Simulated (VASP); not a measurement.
# Na3YbGeSe (P3m1) in VASP: single point with PBE

Aim: the single point of Na3YbGeSe with PBE.

Everything below comes from runs of VASP 6.6.1. Logs are shortened: lines on timing, memory, paths and dates and some standing lists are left out, and cuts for length are marked.

### 1 The cell of the first run

The structure is trigonal, space group P3m1 (No. 156). The conventional cell has a = 4.736 Å, b = 4.736 Å, c = 7.611 Å, α = 90.00°, β = 90.00°, γ = 120.00°. Na (site symmetry 3m) has 3 Ge at 2.83 Å and 3 Na at 2.98 Å and 1 Se at 3.49 Å and 3 Yb at 3.63 Å within 3.7 Å. Within 3.9 Å of Na (site symmetry 3m) lie 6 Na at 2.98 to 3.13 Å and 3 Ge at 3.34 Å and 1 Yb at 3.57 Å and 3 Se at 3.58 Å. Na (site symmetry 3m) has 3 Se at 2.84 Å and 3 Na at 3.13 Å and 1 Ge at 3.46 Å within 3.7 Å. Yb (site symmetry 3m) has 3 Ge at 3.19 Å and 3 Se at 3.24 Å and 8 Na at 3.57 to 4.04 Å within 4.2 Å. Ge (site symmetry 3m) has 7 Na at 2.83 to 3.46 Å and 3 Yb at 3.19 Å within 3.7 Å. Within 3.7 Å of Se (site symmetry 3m) lie 7 Na at 2.84 to 3.58 Å and 3 Yb at 3.24 Å.

### 2 Single point, PBE, collinear spin, ferromagnetic start

Input file INCAR:

```
SYSTEM = Na3YbGeSe
PREC = Accurate
ENCUT = 520
EDIFF = 1E-6
ISMEAR = 0
SIGMA = 0.15
LREAL = .False.
LASPH = .True.
NELM = 150
ALGO = Normal
ISIF = 2
LWAVE = .False.
LCHARG = .True.
ISPIN = 2
MAGMOM = 0 0 0 1 0 0
LORBIT = 11
LMAXMIX = 6
GGA = PE
LELF = .True.
LVHAR = .True.
NBANDS = 46
```

Input file KPOINTS:

```
Automatic mesh
0
Gamma
  4 4 2
  0 0 0
```

Input file POSCAR:

```
Na3YbGeSe
1.0
    4.7359095866      0.0000000000      0.0000000000
   -2.3679547933      4.1014180120      0.0000000000
    0.0000000000      0.0000000000      7.6110942445
Na Yb Ge Se
3 1 1 1
Direct
    0.6666666667      0.3333333333      0.9903217272
    0.3333333333      0.6666666667      0.1454320873
    0.0000000000      0.0000000000      0.3467383468
    0.3333333333      0.6666666667      0.6765475630
    0.0000000000      0.0000000000      0.8925084320
    0.6666666667      0.3333333333      0.4484508237
```

Potentials or basis: VASP PAW PBE potentials, release 64 (Na_pv, Yb, Ge_d, Se).

Command:

```sh
$ cat potpaw_PBE.64/Na_pv/POTCAR potpaw_PBE.64/Yb/POTCAR potpaw_PBE.64/Ge_d/POTCAR potpaw_PBE.64/Se/POTCAR > POTCAR
$ mpirun -np 1 vasp_std > vasp.out
```

OUTCAR:

```text
SYSTEM = Na3YbGeSe
   PREC = Accurate
   ENCUT = 520
   EDIFF = 1E-6
   ISMEAR = 0
   LREAL = .False.
   LASPH = .True.
   NELM = 150
   ISIF = 2
   ISPIN = 2
   LORBIT = 11
   GGA = PE

 ion  position               nearest neighbor table
   1  0.667  0.333  0.990-   5 2.83   5 2.83   5 2.83
   2  0.333  0.667  0.145-
   3  0.000  0.000  0.347-
   4  0.333  0.667  0.677-   5 3.19   5 3.19   5 3.19   6 3.24   6 3.24   6 3.24
   5  0.000  0.000  0.893-   1 2.83   1 2.83   1 2.83   4 3.19   4 3.19   4 3.19
   6  0.667  0.333  0.448-   4 3.24   4 3.24   4 3.24

  LATTYP: Found a hexagonal cell.
 ALAT       =     4.7359095866
 C/A-ratio  =     1.6071029451

  Lattice vectors:

 A1 = (   4.7359095866,   0.0000000000,   0.0000000000)
 A2 = (  -2.3679547933,   4.1014180120,   0.0000000000)
 A3 = (   0.0000000000,   0.0000000000,   7.6110942445)

Analysis of symmetry for initial positions (statically):
=====================================================================
 Subroutine PRICEL returns:
 Original cell was already a primitive cell.

 Routine SETGRP: Setting up the symmetry group for a
 hexagonal supercell.

 Subroutine GETGRP returns: Found  6 space group operations
 (whereof  6 operations were pure point group operations)
 out of a pool of 24 trial point group operations.

The static configuration has the point symmetry C_3v.

Analysis of symmetry for dynamics (positions and initial velocities):
=====================================================================
 Subroutine PRICEL returns:
 Original cell was already a primitive cell.

 Routine SETGRP: Setting up the symmetry group for a
 hexagonal supercell.

 Subroutine GETGRP returns: Found  6 space group operations
 (whereof  6 operations were pure point group operations)
 out of a pool of 24 trial point group operations.

The dynamic configuration has the point symmetry C_3v.

Analysis of structural, dynamic, and magnetic symmetry:
=====================================================================
 Subroutine PRICEL returns:
 Original cell was already a primitive cell.

 Routine SETGRP: Setting up the symmetry group for a
 hexagonal supercell.

 Subroutine GETGRP returns: Found  6 space group operations
 (whereof  6 operations were pure point group operations)
[... 126 lines left out ...]
  energy-cutoff  :      520.00
  volume of cell :      147.84
 maximum number of plane-waves:      4012
 NGX is ok and might be reduce to    36
   NGX = 17   NGY = 17   NGZ = 29

 number of electron      65.0000053 magnetization       0.0008037

 Free energy of the ion-electron system (eV)
  ---------------------------------------------------
  ext. energy  EPLUGINS =         0.00000000
  ---------------------------------------------------
  free energy    TOTEN  =       -18.80701017 eV

  energy without entropy =      -18.75572854  energy(sigma->0) =      -18.78136936

 E-fermi :   2.4344     XC(G=0):  -8.8811

 val. band max:        2.3607746224   @ k =   0.5000   0.0000   0.5000
 cond. band min:       2.4659065898   @ k =   0.0000   0.0000   0.0000
 fundamental gap:      0.1051319673
 Fermi energy:         2.4344460725

 spin component 1

 k-point     1 :       0.0000    0.0000    0.0000
  band No.  band energies     occupation
      1     -49.2886      1.00000
      2     -22.4294      1.00000
      3     -22.4294      1.00000
      4     -22.4136      1.00000
      5     -22.0466      1.00000
      6     -22.0466      1.00000
[... 365 lines left out ...]
     43       8.1386      0.00000
     44       8.9421      0.00000
 Fermi energy:         2.4344460725

 spin component 2

 k-point     1 :       0.0000    0.0000    0.0000
  band No.  band energies     occupation
      1     -49.2891      1.00000
      2     -22.4294      1.00000
      3     -22.4294      1.00000
      4     -22.4136      1.00000
      5     -22.0467      1.00000
      6     -22.0467      1.00000
[... 365 lines left out ...]
     43       8.1388      0.00000
     44       8.9423      0.00000
 [bands above 44 left out]

------------------------ aborting loop because EDIFF is reached ----------------------------------------

  FORCE on cell =-STRESS in cart. coord.  units (eV):
  Direction    XX          YY          ZZ          XY          YZ          ZX
  --------------------------------------------------------------------------------------
  -------------------------------------------------------------------------------------
  Total        0.1269357      0.1269357     -0.0938045     -0.0000000      0.0000000      0.0000000
  in kB        1.3756564      1.3756564     -1.0165996     -0.0000000      0.0000000      0.0000000
  external PRESSURE =       0.5782377 kB  Pullay stress =       0.0000000 kB

 VOLUME and BASIS-vectors are now :
 -----------------------------------------------------------------------------
  energy-cutoff  :      520.00
  volume of cell :      147.84
      direct lattice vectors                 reciprocal lattice vectors
     4.735909587  0.000000000  0.000000000     0.211152680  0.121909056  0.000000000
    -2.367954793  4.101418012  0.000000000     0.000000000  0.243818113  0.000000000
     0.000000000  0.000000000  7.611094245     0.000000000  0.000000000  0.131387152

 POSITION                                       TOTAL-FORCE (eV/Angst)
 -----------------------------------------------------------------------------------
      2.36795      1.36714      7.53743         0.000000     -0.000000      0.007857
     -0.00000      2.73428      1.10690         0.000000     -0.000000     -0.002566
      0.00000      0.00000      2.63906        -0.000000      0.000000     -0.019019
     -0.00000      2.73428      5.14927        -0.000000     -0.000000      0.038324
      0.00000      0.00000      6.79297         0.000000      0.000000     -0.045886
      2.36795      1.36714      3.41320         0.000000     -0.000000      0.021290
 -----------------------------------------------------------------------------------
    total drift:                                0.000000      0.000000     -0.000386

  FREE ENERGIE OF THE ION-ELECTRON SYSTEM (eV)
  ---------------------------------------------------
  free  energy   TOTEN  =       -18.8070101687 eV

  energy  without entropy=      -18.7557285431  energy(sigma->0) =      -18.78136936

 total charge

# of ion       s       p       d       f       tot
--------------------------------------------------
    1        0.107   6.002   0.000   0.000   6.109
    2        0.086   5.980   0.000   0.000   6.066
    3        0.078   5.994   0.000   0.000   6.071
    4        2.133   5.989   0.265  13.607  21.994
    5        1.160   1.160   9.956   0.000  12.276
    6        1.442   2.391   0.007   0.000   3.840
--------------------------------------------------
tot          5.005  27.516  10.228  13.607  56.356

 magnetization (x)

# of ion       s       p       d       f       tot
--------------------------------------------------
    1       -0.000   0.000   0.000   0.000   0.000
    2       -0.000   0.000   0.000   0.000  -0.000
    3       -0.000  -0.000   0.000   0.000  -0.000
    4       -0.000   0.000   0.000  -0.001  -0.001
    5        0.000   0.001   0.000   0.000   0.001
    6       -0.000  -0.000   0.000   0.000  -0.000
--------------------------------------------------
tot         -0.000   0.001   0.000  -0.001  -0.000
```

stdout:

```text
POSCAR found type information on POSCAR NaYbGeSe
 POSCAR found :  4 types and       6 ions
 scaLAPACK will be used
 LDA part: xc-table for (Slater+PW92), standard interpolation
 POSCAR, INCAR and KPOINTS ok, starting setup
 FFT: planning ... GRIDC
 FFT: planning ... GRID_SOFT
 FFT: planning ... GRID
 WAVECAR not read
 entering main loop
```

It took 2.6 min on 1 thread of Intel Xeon 6975P-C (Granite Rapids), shared host; peak memory 0.39 GiB.

Results:

| Quantity | Value |
| --- | --- |
| Free energy | -18.8070 eV |
| Pressure | 0.1 GPa |
| Largest force | 0.046 eV/Å |
| Net moment | 0.00 μB per cell |
| Valence electrons inside the program's atomic spheres | Na 6.11, 6.07; Yb 21.99; Ge 12.28; Se 3.84 |

Forces on the atoms (eV/Å):
```
Na   0.000  0.000  0.008
Na   0.000  0.000 -0.003
Na   0.000  0.000 -0.019
Yb   0.000  0.000  0.038
Ge   0.000  0.000 -0.046
Se   0.000  0.000  0.021
```

Stress tensor (GPa, compression positive):
```
 0.14  0.00  0.00
 0.00  0.14  0.00
 0.00  0.00 -0.10
```

Caveat: the k points lie up to 0.41 Å⁻¹ apart; spin-orbit coupling is left out, which moves the levels of the heavy elements; without U or exact exchange the f levels are misplaced, which can close gaps and shift moments and volumes.
